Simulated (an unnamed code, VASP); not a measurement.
One calculation of GeSe, two programs

Contents of POSCAR:

```
GeSe
1.0
   11.1728036300      0.0000000000      0.0000000000
    0.0000000000      3.9523302000      0.0000000000
    0.0000000000      0.0000000000      4.5027650300
Ge Se
4 4
Direct
    0.6187868500      0.7500000000      0.3765543000
    0.8812131500      0.2500000000      0.8765543000
    0.3812131500      0.2500000000      0.6234457000
    0.1187868500      0.7500000000      0.1234457000
    0.1485530300      0.2500000000      0.5091818000
    0.6485530300      0.2500000000      0.9908182000
    0.3514469700      0.7500000000      0.0091818000
    0.8514469700      0.7500000000      0.4908182000
```

Contents of INCAR.step1:

```
SYSTEM = GeSe
ALGO = Normal
EDIFF = 1E-5
ENCUT = 550
GGA = PE
GGA_COMPAT = .False.
ISMEAR = 0
LASPH = .True.
LCHARG = .False.
LREAL = .False.
LWAVE = .True.
NBANDS = 50
NELM = 120
PREC = Accurate
SIGMA = 0.1
```

The input INCAR.step2:

```
SYSTEM = GeSe
ALGO = Normal
BPARAM = 11.95
CPARAM = 0.0093
EDIFF = 1E-6
ENCUT = 550
GGA_COMPAT = .False.
ISIF = 2
ISMEAR = 0
ISTART = 1
IVDW_NL = 2
LASPH = .True.
LCHARG = .False.
LMIXTAU = .True.
LREAL = .False.
LUSE_VDW = .True.
LWAVE = .False.
METAGGA = R2SCAN
NBANDS = 50
NELM = 120
PREC = Accurate
SIGMA = 0.1
```

The input KPOINTS:

```
k-points
0
Gamma
  2 4 4
  0 0 0
```

Input for the unnamed code:

```yaml
crystal:
  lattice:
    - [11.17280363, 0.0, 0.0]
    - [0.0, 3.9523302, 0.0]
    - [0.0, 0.0, 4.50276503]
  atoms:
    - { symbol: Ge, position: [0.61878685, 0.75, 0.3765543] }
    - { symbol: Ge, position: [0.88121315, 0.25, 0.8765543] }
    - { symbol: Ge, position: [0.38121315, 0.25, 0.6234457] }
    - { symbol: Ge, position: [0.11878685, 0.75, 0.1234457] }
    - { symbol: Se, position: [0.14855303, 0.25, 0.5091818] }
    - { symbol: Se, position: [0.64855303, 0.25, 0.9908182] }
    - { symbol: Se, position: [0.35144697, 0.75, 0.0091818] }
    - { symbol: Se, position: [0.85144697, 0.75, 0.4908182] }
basis:
  ecutwfc: 500
kpoints:
  mp_grid: { grid: [2, 4, 4] }
hamiltonian:
  xc: r2scan
  dispersion: rvv10
scf:
  occupations: { method: gaussian, width: 0.1 }
output:
  forces: true
  stress: true
  eigenvalues: true
```

Alike in both runs: task single point; functional r2SCAN; dispersion rVV10; k mesh 2 × 4 × 4; occupations gaussian, width 0.1 eV; no spin polarisation.

```csv
,VASP,unnamed code
version,VASP 6.6.1,unnamed code
potentials or method,"VASP PAW PBE potentials, release 64 (Ge_d, Se)","scalar-relativistic, plane waves, PAW"
plane-wave cutoff (eV),550,500
valence electrons in the cell,80,120
```

|  | VASP | unnamed code | unnamed code less VASP |
| --- | --- | --- | --- |
| gap on the k mesh at the Fermi level (eV) | 1.15 | 1.15 | +0.003 |
| least direct gap on the mesh (eV) | 1.15 | 1.15 | +0.003 |
| pressure (GPa) | -4.2 | -4.2 | -0.05 |
| traceless stress, the component that is largest in VASP (GPa) | -0.25 | -0.24 | +0.006 |
| rms of the force components (eV/Å) | 0.342 | 0.348 | +0.0063 |

VASP's potentials were made for PBE, not for r2SCAN. Atom by atom the forces differ by 0.007 eV/Å (rms over components). VASP's potentials hold 80 valence electrons a cell and the unnamed code's 120, so a difference there can come from the potentials and not from the codes.

Cost of the runs:

- unnamed code: 10 s of wall time on 4 threads of an Intel Xeon 6975P-C (Granite Rapids), started by `dft run input.yaml --threads 4 --pin off --max-ram 6144MiB --backend cpu --events-out ev --progress --plain --runs-dir out`.

Each run was timed once on a host shared with other jobs, which can slow it. A time includes anything else that the run computed. The unnamed code was a development build. These times show the scale of the cost.
